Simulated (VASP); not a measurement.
Write the native input for VASP 6.6.1 that does the following.

```yaml
Task: relaxation of cell and atoms
Functional: LDA
Potentials_or_basis: VASP PAW LDA potentials, release 64 (In_d, As)
Cutoff: 500 eV
k_mesh: 10 × 10 × 10
Occupations: gaussian, width 0.02 eV
Spin: no spin polarisation
Target_pressure: 18.75 GPa
Dipole_correction: no
Further_INCAR_settings: ALGO = Normal; EDIFF = 1e-07; IBRION = 2; EDIFFG = -0.004; NSW = 70; ISIF = 3
```

The structure of InAs lies in POSCAR:

```
InAs
1.0
    0.0000000000      2.8218010232      2.8218010232
    2.8218010232      0.0000000000      2.8218010232
    2.8218010232      2.8218010232      0.0000000000
In As
1 1
Direct
    0.0000000000      0.0000000000      0.0000000000
    0.2500000000      0.2500000000      0.2500000000
```

One way to write it, as run:

INCAR

```
PREC = Accurate
ENCUT = 500
EDIFF = 1E-7
ISMEAR = 0
SIGMA = 0.02
LREAL = False
LASPH = True
NELM = 120
ALGO = Normal
ISIF = 3
LWAVE = False
LCHARG = False
GGA = CA
IBRION = 2
NSW = 70
EDIFFG = -0.004
PSTRESS = 187.5
GGA_COMPAT = False
NELMIN = 4
```

KPOINTS

```
regular mesh
0
Gamma
  10 10 10
```

Potentials or basis: VASP PAW LDA potentials, release 64 (In_d, As).

The run is started by

```sh
$ cat potpaw_LDA.64/In_d/POTCAR potpaw_LDA.64/As/POTCAR > POTCAR
$ mpirun -np 1 vasp_std > vasp.out
```

It gave:

| Item | Value |
| --- | --- |
| Relaxed volume | 22.53 Å³/atom |
| Relaxed cell | a = 3.994 Å, b = 3.994 Å, c = 3.994 Å, α = 60.00°, β = 60.00°, γ = 60.00° |
| Space group after relaxing (to 0.1 Å) | F-43m (No. 216) |
| Energy change on relaxing (the run minimises the enthalpy) | -7.6 meV/atom |
| Ionic steps | 3 |
| Pressure after relaxing | 18.7 GPa |
| Band gap on the k mesh | 0.64 eV |

Caveat: the cell is relaxed towards a set pressure, so the run minimises the enthalpy, not the energy; semilocal functionals underestimate gaps, and a narrow one can read as zero; spin-orbit coupling is left out, which moves the levels of the heavy elements.

Run time: 56 s on 1 thread of Intel Xeon 8481C, on a shared host, peak memory 0.17 GiB.
